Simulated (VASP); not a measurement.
# Pt (Fd-3m) in VASP: a series of runs

Runs on Pt. Level: PBE. Tasks: relaxation of cell and atoms, single point.

All numbers are computed with VASP 6.6.1; they aren't measurements. Logs are shortened: lines on timing, memory, paths and dates and some standing lists are left out, and cuts for length are marked.

## 1. The cell of the first run

Symmetry: Fd-3m, No. 227, cubic system. The conventional cell has a = 5.773 Å, b = 5.773 Å, c = 5.773 Å, α = 90.00°, β = 90.00°, γ = 90.00°. Within 3.3 Å of Pt (site symmetry -43m) lie 4 Pt at 2.50 Å.

This isn't the form of Pt at room conditions, which is fcc.

## 2. Relaxation of cell and atoms, PBE

Contents of INCAR:

```
ALGO = Normal ; EDIFF = 1E-7
EDIFFG = -0.02 ; ENCUT = 500
GGA = PE ; GGA_COMPAT = F
IBRION = 2 ; ISIF = 3
ISMEAR = 0 ; LASPH = T
LCHARG = F ; LREAL = F
LWAVE = F ; NELM = 120
NELMIN = 4 ; NSW = 80
PREC = Accurate ; SIGMA = 0.1
```

Contents of KPOINTS:

```
k-points
0
Gamma
  7 7 7
```

Contents of POSCAR:

```
Pt
1.0
    0.0000000000      2.8862835408      2.8862835408
    2.8862835408      0.0000000000      2.8862835408
    2.8862835408      2.8862835408      0.0000000000
Pt
2
Direct
    0.0000000000      0.0000000000      0.0000000000
    0.2500000000      0.2500000000      0.2500000000
```

Potentials or basis: VASP PAW PBE potentials, release 64 (Pt).

Run with:

```
> cat potpaw_PBE.64/Pt/POTCAR > POTCAR
> mpirun -np 1 vasp_std > vasp.out
```

OUTCAR:

```text
EDIFF = 1E-7
   EDIFFG = -0.02
   ENCUT = 500
   GGA = PE
   IBRION = 2
   ISIF = 3
   ISMEAR = 0
   LASPH = T
   LREAL = F
   NELM = 120
   NELMIN = 4
   NSW = 80
   PREC = Accurate

 ion  position               nearest neighbor table
   1  0.000  0.000  0.000-   2 2.50   2 2.50   2 2.50   2 2.50
   2  0.250  0.250  0.250-   1 2.50   1 2.50   1 2.50   1 2.50

  LATTYP: Found a face centered cubic cell.
 ALAT       =     5.7725670816

  Lattice vectors:

 A1 = (   0.0000000000,   2.8862835408,   2.8862835408)
 A2 = (   2.8862835408,   0.0000000000,   2.8862835408)
 A3 = (   2.8862835408,   2.8862835408,   0.0000000000)

Analysis of symmetry for initial positions (statically):
=====================================================================
 Subroutine PRICEL returns:
 Original cell was already a primitive cell.

 Routine SETGRP: Setting up the symmetry group for a
 face centered cubic supercell.

 Subroutine GETGRP returns: Found 48 space group operations
 (whereof 24 operations were pure point group operations)
 out of a pool of 48 trial point group operations.

The static configuration has the point symmetry T_d .
 The point group associated with its full space group is O_h .

Analysis of symmetry for dynamics (positions and initial velocities):
=====================================================================
 Subroutine PRICEL returns:
 Original cell was already a primitive cell.

 Routine SETGRP: Setting up the symmetry group for a
 face centered cubic supercell.

 Subroutine GETGRP returns: Found 48 space group operations
 (whereof 24 operations were pure point group operations)
 out of a pool of 48 trial point group operations.

The dynamic configuration has the point symmetry T_d .
 The point group associated with its full space group is O_h .

 Subroutine INISYM returns: Found 48 space group operations
 (whereof 24 operations are pure point group operations),
 and found     1 'primitive' translations

----------------------------------------------------------------------------------------

                                     Primitive cell

  volume of cell :      48.0891

  direct lattice vectors                    reciprocal lattice vectors
     0.000000000  2.886283541  2.886283541    -0.173233154  0.173233154  0.173233154
     2.886283541  0.000000000  2.886283541     0.173233154 -0.173233154  0.173233154
     2.886283541  2.886283541  0.000000000     0.173233154  0.173233154 -0.173233154

  length of vectors
     4.081821328  4.081821328  4.081821328     0.300048624  0.300048624  0.300048624

  position of ions in fractional coordinates (direct lattice)
     0.000000000  0.000000000  0.000000000
     0.250000000  0.250000000  0.250000000

  ion indices of the primitive-cell ions
   primitive index   ion index
                 1           1
                 2           2

----------------------------------------------------------------------------------------

 KPOINTS: k-points

Automatic generation of k-mesh.
 Grid dimensions read from file:
 generate k-points for:    7    7    7

 Generating k-lattice:

  Cartesian coordinates                     Fractional coordinates (reciprocal lattice)
    -0.024747593  0.024747593  0.024747593     0.142857143  0.000000000  0.000000000
     0.024747593 -0.024747593  0.024747593     0.000000000  0.142857143  0.000000000
     0.024747593  0.024747593 -0.024747593     0.000000000  0.000000000  0.142857143

  Length of vectors
     0.042864089  0.042864089  0.042864089

  Shift w.r.t. Gamma in fractional coordinates (k-lattice)
     0.000000000  0.000000000  0.000000000

 Subroutine IBZKPT returns following result:
 ===========================================

 Found     20 irreducible k-points:

 Following reciprocal coordinates:
            Coordinates               Weight
  0.000000  0.000000  0.000000      1.000000
  0.142857  0.000000  0.000000      8.000000
  0.285714  0.000000  0.000000      8.000000
  0.428571  0.000000  0.000000      8.000000
  0.142857  0.142857  0.000000      6.000000
  0.285714  0.142857  0.000000     24.000000
[... 12 lines left out ...]
 -0.428571  0.428571  0.142857     24.000000
 -0.285714  0.428571  0.142857     24.000000
   k-points           NKPTS =     20   k-points in BZ     NKDIM =     20   number of bands    NBANDS=     14
   number of dos      NEDOS =    301   number of ions     NIONS =      2
   total plane-waves  NPLWV =  27000
   dimension x,y,z NGX =    30 NGY =   30 NGZ =   30
   dimension x,y,z NGXF=    60 NGYF=   60 NGZF=   60
   ions per type =               2
   NGX,Y,Z   is equivalent  to a cutoff of  12.22, 12.22, 12.22 a.u.
   NGXF,Y,Z  is equivalent  to a cutoff of  24.44, 24.44, 24.44 a.u.
 SYSTEM =  unknown system
   PREC   = accura    normal or accurate (medium, high low for compatibility)
   ISTART =      0    job   : 0-new  1-cont  2-samecut
   ICHARG =      2    charge: 1-file 2-atom 10-const
   ISPIN  =      1    spin polarized calculation?
   LNONCOLLINEAR =      F non collinear calculations
   LSORBIT =      F    spin-orbit coupling
   LASPH  =      T    aspherical Exc in radial PAW
   ENCUT  =  500.0 eV  36.75 Ry    6.06 a.u.   7.44  7.44  7.44*2*pi/ulx,y,z
   NELM   =    120;   NELMIN=  4; NELMDL= -5     # of ELM steps
   EDIFF  = 0.1E-06   stopping-criterion for ELM
   LREAL  =      F    real-space projection
   EDIFFG = -.2E-01   stopping-criterion for IOM
   NSW    =     80    number of steps for IOM
   IBRION =      2    ionic relax: 0-MD 1-quasi-New 2-CG
   NFREE  =      1    steps in history (QN), initial steepest desc. (CG)
   ISIF   =      3    stress and relaxation
   ISYM   =      2    0-nonsym 1-usesym 2-fastsym
   POTIM  = 0.5000    time-step for ionic-motion
   TEBEG  =    0.0;   TEEND  =   0.0 temperature during run
   PSTRESS=    0.0 pullay stress
   NELECT =      20.0000    total number of electrons
   NUPDOWN=      -1.0000    fix difference up-down
   EMIN   =  10.00;   EMAX   =-10.00  energy-range for DOS
   EFERMI =   0.00;   METHOD = LEGACY
   ISMEAR =     0;   SIGMA  =   0.10  broadening in eV -4-tet -1-fermi 0-gaus
   EFERMI_NEDOS =   21; number of points for ismear=-14 and -15
   IALGO  =     38    algorithm
   IMIX   =      4    mixing-type and parameters
     AMIX     =   0.40;   BMIX     =  1.00
     AMIX_MAG =   1.60;   BMIX_MAG =  1.00
  volume/ion in A,a.u.               =      24.04       162.26
  Fermi-wavevector in a.u.,A,eV,Ry     =   1.221994  2.309234 20.317172  1.493270
  Thomas-Fermi vector in A             =   2.357157
   LORBIT       =      0    0 simple, 1 ext, 2 COOP (PROOUT), +10 PAW based schemes
   GGA     = PE    functional components
   LHFCALC =     F    Hartree Fock is set to
   AEXX    =    0.0000 exact exchange contribution
   IVDW    =     0    specifies the selected vdW correction
   LEPSILON=     F    determine dielectric tensor
   LRPA    =     F    only Hartree local field effects (RPA)
 conjugate gradient relaxation of ions
 non-spin polarized calculation
 Gauss-broadening in eV      SIGMA  =   0.10
  energy-cutoff  :      500.00
  volume of cell :       48.09
 maximum number of plane-waves:      1243
 NGX is ok and might be reduce to    30

--------------------------------------- Ionic step        1  -------------------------------------------

 number of electron      19.9999997 magnetization

 Free energy of the ion-electron system (eV)
  ---------------------------------------------------
  ext. energy  EPLUGINS =         0.00000000
  ---------------------------------------------------
  free energy    TOTEN  =       -10.08176449 eV

  energy without entropy =      -10.05702488  energy(sigma->0) =      -10.06939469

------------------------ aborting loop because EDIFF is reached ----------------------------------------

  FORCE on cell =-STRESS in cart. coord.  units (eV):
  Direction    XX          YY          ZZ          XY          YZ          ZX
  --------------------------------------------------------------------------------------
  -------------------------------------------------------------------------------------
  Total       -0.1133691     -0.1133691     -0.1133691      0.0000000     -0.0000000      0.0000000
  in kB       -3.7770969     -3.7770969     -3.7770969      0.0000000     -0.0000000      0.0000000
  external PRESSURE =      -3.7770969 kB  Pullay stress =       0.0000000 kB

 VOLUME and BASIS-vectors are now :
 -----------------------------------------------------------------------------
  energy-cutoff  :      500.00
  volume of cell :       48.09
      direct lattice vectors                 reciprocal lattice vectors
     0.000000000  2.886283541  2.886283541    -0.173233154  0.173233154  0.173233154
     2.886283541  0.000000000  2.886283541     0.173233154 -0.173233154  0.173233154
     2.886283541  2.886283541  0.000000000     0.173233154  0.173233154 -0.173233154
[... 37 lines left out ...]
 POSITION                                       TOTAL-FORCE (eV/Angst)
 -----------------------------------------------------------------------------------
      5.75678      2.87839      2.87839         0.000000      0.000000     -0.000000
      1.43920      1.43920      1.43920        -0.000000     -0.000000      0.000000
 -----------------------------------------------------------------------------------
    total drift:                                0.000000     -0.000000      0.000000

  FREE ENERGIE OF THE ION-ELECTRON SYSTEM (eV)
  ---------------------------------------------------
  free  energy   TOTEN  =       -10.0815350424 eV

  energy  without entropy=      -10.0572994353  energy(sigma->0) =      -10.06941724

--------------------------------------- Ionic step        3  -------------------------------------------

 number of electron      19.9999997 magnetization

 Free energy of the ion-electron system (eV)
  ---------------------------------------------------
  ext. energy  EPLUGINS =         0.00000000
  ---------------------------------------------------
  free energy    TOTEN  =       -10.08195731 eV

  energy without entropy =      -10.05742181  energy(sigma->0) =      -10.06968956

 E-fermi :   5.0848     XC(G=0): -10.4552

 val. band max:        4.9911023427   @ k =   0.0000   0.0000   0.0000
 cond. band min:       5.0921602284   @ k =  -0.4286   0.4286   0.0000
 fundamental gap:      0.1010578857
 Fermi energy:         5.0848287998

 k-point     1 :       0.0000    0.0000    0.0000
  band No.  band energies     occupation
      1      -1.9152      2.00000
      2       0.6310      2.00000
      3       0.6310      2.00000
      4       0.7859      2.00000
      5       0.7859      2.00000
      6       0.7859      2.00000
      7       3.2431      2.00000
      8       3.2431      2.00000
      9       3.2431      2.00000
     10       4.9911      1.81499
     11       4.9911      1.81499
     12      15.5333      0.00000
     13      15.6673      0.00000
     14      16.6513      0.00000

 k-point     2 :       0.1429    0.0000    0.0000
  band No.  band energies     occupation
      1      -1.6200      2.00000
      2       0.4545      2.00000
      3       0.4545      2.00000
      4       0.7588      2.00000
      5       1.0529      2.00000
      6       1.0529      2.00000
      7       3.1015      2.00000
      8       3.2179      2.00000
      9       3.2179      2.00000
     10       4.9827      1.85133
[... 330 lines left out ...]
 POSITION                                       TOTAL-FORCE (eV/Angst)
 -----------------------------------------------------------------------------------
      0.00000      0.00000      0.00000         0.000000      0.000000     -0.000000
      1.44153      1.44153      1.44153        -0.000000     -0.000000      0.000000
 -----------------------------------------------------------------------------------
    total drift:                                0.000000     -0.000000      0.000000

  FREE ENERGIE OF THE ION-ELECTRON SYSTEM (eV)
  ---------------------------------------------------
  free  energy   TOTEN  =       -10.0819573088 eV

  energy  without entropy=      -10.0574218061  energy(sigma->0) =      -10.06968956

 reached required accuracy - stopping structural energy minimisation
```

Wall time 38 s (1 thread of Intel Xeon 8481C, shared host); peak memory 0.17 GiB.

What came out:

- Free energy: -10.0820 eV
- Relaxed volume: 23.96 Å³/atom
- Relaxed cell: a = 4.077 Å, b = 4.077 Å, c = 4.077 Å, α = 60.00°, β = 60.00°, γ = 60.00°
- Space group after relaxing (to 0.1 Å): Fd-3m (No. 227)
- Energy gained by relaxing: 0.1 meV/atom
- Ionic steps: 3
- Pressure after relaxing: 0.0 GPa
- Band gap on the k mesh: zero (bands 10 and 11 overlap by 0.56 eV)

The path:
```tsv
step	energy change (eV)	largest force (eV/Å)	pressure (GPa)	volume (Å³)
1	0.0000	0.0000	-0.38	48.09
2	0.0002	0.0000	0.59	47.70
3	-0.0002	0.0000	0.01	47.93
```

Final structure:
```yaml
crystal:
  lattice:
    - [0.00000, 2.88307, 2.88307]
    - [2.88307, 0.00000, 2.88307]
    - [2.88307, 2.88307, 0.00000]
  atoms:
    - { symbol: Pt, position: [0.00000, 0.00000, 0.00000] }
    - { symbol: Pt, position: [0.25000, 0.25000, 0.25000] }
```

Caveat: spin-orbit coupling is left out, which moves the levels of the heavy elements.

## 3. Single point, PBE

Contents of INCAR:

```
PREC = Accurate ; ENCUT = 500
EDIFF = 1E-6 ; ISMEAR = 0
SIGMA = 0.1 ; LREAL = False
LASPH = True ; NELM = 120
ALGO = Normal ; ISIF = 2
LWAVE = False ; LCHARG = False
GGA = PE ; NBANDS = 17
GGA_COMPAT = False
```

Contents of KPOINTS:

```
regular mesh
0
Gamma
  7 7 7
```

POSCAR is that of step 2.

Potentials or basis: VASP PAW PBE potentials, release 64 (Pt).

Run with:

```
> cat potpaw_PBE.64/Pt/POTCAR > POTCAR
> mpirun -np 1 vasp_std > vasp.out
```

OUTCAR:

```text
PREC = Accurate
   ENCUT = 500
   EDIFF = 1E-6
   ISMEAR = 0
   LREAL = False
   LASPH = True
   NELM = 120
   ISIF = 2
   GGA = PE

 ion  position               nearest neighbor table
   1  0.000  0.000  0.000-   2 2.50   2 2.50   2 2.50   2 2.50
   2  0.250  0.250  0.250-   1 2.50   1 2.50   1 2.50   1 2.50

  LATTYP: Found a face centered cubic cell.
 ALAT       =     5.7725670816

  Lattice vectors:

 A1 = (   0.0000000000,   2.8862835408,   2.8862835408)
[... 581 lines left out ...]

------------------------ aborting loop because EDIFF is reached ----------------------------------------

  FORCE on cell =-STRESS in cart. coord.  units (eV):
  Direction    XX          YY          ZZ          XY          YZ          ZX
  --------------------------------------------------------------------------------------
  -------------------------------------------------------------------------------------
  Total       -0.1144932     -0.1144932     -0.1144932      0.0000000      0.0000000     -0.0000000
  in kB       -3.8145511     -3.8145511     -3.8145511      0.0000000      0.0000000     -0.0000000
  external PRESSURE =      -3.8145511 kB  Pullay stress =       0.0000000 kB

 VOLUME and BASIS-vectors are now :
 -----------------------------------------------------------------------------
  energy-cutoff  :      500.00
  volume of cell :       48.09
      direct lattice vectors                 reciprocal lattice vectors
     0.000000000  2.886283541  2.886283541    -0.173233154  0.173233154  0.173233154
     2.886283541  0.000000000  2.886283541     0.173233154 -0.173233154  0.173233154
     2.886283541  2.886283541  0.000000000     0.173233154  0.173233154 -0.173233154

 POSITION                                       TOTAL-FORCE (eV/Angst)
 -----------------------------------------------------------------------------------
      0.00000      0.00000      0.00000        -0.000000     -0.000000     -0.000000
      1.44314      1.44314      1.44314         0.000000      0.000000      0.000000
 -----------------------------------------------------------------------------------
    total drift:                                0.000000     -0.000000      0.000000

  FREE ENERGIE OF THE ION-ELECTRON SYSTEM (eV)
  ---------------------------------------------------
  free  energy   TOTEN  =       -10.0817644814 eV

  energy  without entropy=      -10.0570249935  energy(sigma->0) =      -10.06939474
```

stdout:

```text
POSCAR found type information on POSCAR Pt
 POSCAR found :  1 types and       2 ions
 scaLAPACK will be used
 LDA part: xc-table for (Slater+PW92), standard interpolation
 POSCAR, INCAR and KPOINTS ok, starting setup
 FFT: planning ... GRIDC
 FFT: planning ... GRID_SOFT
 FFT: planning ... GRID
 WAVECAR not read
 entering main loop
```

Run time: 14 s. Hardware: 1 thread of Intel Xeon 8481C, shared host; peak memory 0.17 GiB.

Results:

```
Free energy            : -10.0818 eV
Pressure               : -0.4 GPa
Band gap on the k mesh : zero (bands 10 and 11 overlap by 0.56 eV)
```

Caveat: spin-orbit coupling is left out, which moves the levels of the heavy elements.

## 4. Relaxation of cell and atoms, PBE

This run uses another cell than the first one, of 19.57 Å³/atom.

Contents of INCAR:

```
PREC     = Accurate       # precision mode
ENCUT    = 500            # plane-wave cutoff, eV
EDIFF    = 1E-7           # SCF threshold, eV
ISMEAR   = 0              # smearing method
SIGMA    = 0.1            # smearing width, eV
LREAL    = False          # projectors in reciprocal space
LASPH    = True           # aspherical terms in the spheres
NELM     = 120            # most SCF steps
ALGO     = Normal         # electronic algorithm
ISIF     = 3              # what is computed and relaxed
LWAVE    = False          # write WAVECAR
LCHARG   = False          # write CHGCAR
GGA      = PE             # functional
IBRION   = 2              # ionic algorithm
NSW      = 80             # ionic steps
EDIFFG   = -0.02          # ionic threshold
GGA_COMPAT= False        
NELMIN   = 4
```

Contents of KPOINTS:

```
Automatic mesh
0
Gamma
  7 7 7
```

Contents of POSCAR:

```
Pt
1.0
    0.0000000000      2.6950000000      2.6950000000
    2.6950000000      0.0000000000      2.6950000000
    2.6950000000      2.6950000000      0.0000000000
Pt
2
Direct
    0.0000000000      0.0000000000      0.0000000000
    0.2500000000      0.2500000000      0.2500000000
```

Run with:

```
> cat potpaw_PBE.64/Pt/POTCAR > POTCAR
> mpirun -np 1 vasp_std > vasp.out
```

Run time: 57 s. Hardware: 1 thread of Intel Xeon 8481C, shared host; peak memory 0.16 GiB.

The run converged. Its results:

```yaml
Free_energy: -10.0799 eV
Relaxed_volume: 23.98 Å³/atom
Relaxed_cell: a = 4.078 Å, b = 4.078 Å, c = 4.078 Å, α = 60.00°, β = 60.00°, γ = 60.00°
Space_group_after_relaxing_to_0.1_Å: Fd-3m (No. 227)
Pressure_after_relaxing: 0.0 GPa
Band_gap_on_the_k_mesh: zero (bands 10 and 11 overlap by 0.56 eV)
```

Final structure:
```cif
data_structure
_symmetry_space_group_name_H-M 'P 1'
_symmetry_Int_Tables_number 1
_cell_length_a 4.0780
_cell_length_b 4.0780
_cell_length_c 4.0780
_cell_angle_alpha 60.000
_cell_angle_beta 60.000
_cell_angle_gamma 60.000
_cell_volume 47.95
loop_
_atom_site_label
_atom_site_type_symbol
_atom_site_fract_x
_atom_site_fract_y
_atom_site_fract_z
_atom_site_occupancy
Pt1 Pt 0.00000 0.00000 0.00000 1
Pt2 Pt 0.25000 0.25000 0.25000 1
```

Levels at points of the mesh, in eV from the Fermi level:
```csv
k point,band 7,band 8,band 9,band 10,band 11,band 12,band 13,band 14
"(0.00, 0.00, 0.00)",-1.84,-1.84,-1.84,-0.09,-0.09,10.45,10.58,11.56
```

Caveat: the volume moved by over 15 % at a fixed basis, so the end points are rough; spin-orbit coupling is left out, which moves the levels of the heavy elements.

## 5. Summary

| task | cell | gap on the mesh (eV) | pressure (GPa) | relaxed volume (Å³/atom) |
| --- | --- | --- | --- | --- |
| relaxation of cell and atoms | relaxed from a = 4.082 Å, angles 60.0°, 2 atoms | none | 0.0 | 23.96 |
| single point | a = 4.082 Å, angles 60.0°, 2 atoms | none | -0.4 | - |
| relaxation of cell and atoms | relaxed from a = 3.811 Å, angles 60.0°, 2 atoms | none | 0.0 | 23.98 |

Alike in all rows: level PBE; potentials or basis VASP PAW PBE potentials, release 64 (Pt); no spin polarisation; k mesh 7 × 7 × 7; cutoff (eV) 500; smearing gaussian 0.1 eV.

Caveats: spin-orbit coupling is left out, which moves the levels of the heavy elements; the volume moved by over 15 % at a fixed basis, so the end points are rough (at least some runs).

Total energies depend on the potentials used, so only differences within one code and one set of settings carry meaning.

The gap in the log of VASP goes by the Fermi energy; the results here count the filled bands.